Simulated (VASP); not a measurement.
A run of VASP 6.6.1:

The input INCAR:

```
SYSTEM = MgH2
METAGGA = R2SCAN ; ISMEAR = 0
SIGMA = 0.03 ; LWAVE = .False.
LCHARG = .False. ; ISIF = 2
NSW = 120 ; PREC = Accurate
LASPH = .True. ; LREAL = .False.
ALGO = Normal ; EDIFF = 1E-7
NELM = 120 ; GGA_COMPAT = .False.
IBRION = 2 ; EDIFFG = -0.002
NELMIN = 4 ; ENCUT = 500
EFERMI = MIDGAP ; LMIXTAU = .True.
```

File KPOINTS:

```
Automatic mesh
0
Gamma
  5 4 5
  0 0 0
```

The input POSCAR:

```
MgH2
1.0
    4.4790718700      0.0000000000      0.0000000000
    0.0000000000      5.3926223400      0.0000000000
    0.0000000000      0.0000000000      4.8955037800
Mg H
4 8
Direct
    0.0039080000      0.3351050000      0.7496070000
    0.4970100000      0.1693250000      0.2464270000
   -0.0009450000      0.6595640000      0.2521080000
    0.4932260000      0.8318640000      0.7532470000
    0.2688190000      0.1167340000      0.5842010000
    0.7846370000      0.3872060000      0.4165550000
    0.2314860000      0.3831890000      0.0812940000
    0.7244720000      0.1108860000      0.9188770000
    0.2782120000      0.8924010000      0.0770010000
    0.7790320000      0.6179250000      0.9177410000
    0.2249790000      0.6070250000      0.5827050000
    0.7132290000      0.8920330000      0.4126600000
```

Potentials or basis: VASP PAW PBE potentials, release 64 (Mg, H).

Command:

```sh
$ cat potpaw_PBE.64/Mg/POTCAR potpaw_PBE.64/H/POTCAR > POTCAR
$ mpirun -np 1 vasp_std > vasp.out
```

Hardware: 1 thread of Intel(R) Xeon(R) 6975P-C (Granite Rapids), on a shared host.

Q: Estimate the wall time of this run.

A: Wall time 26 min on 1 thread of Intel(R) Xeon(R) 6975P-C (Granite Rapids), on a shared host, peak memory 0.27 GiB. Counts: scf iterations 160, k points 51, ion steps 20.
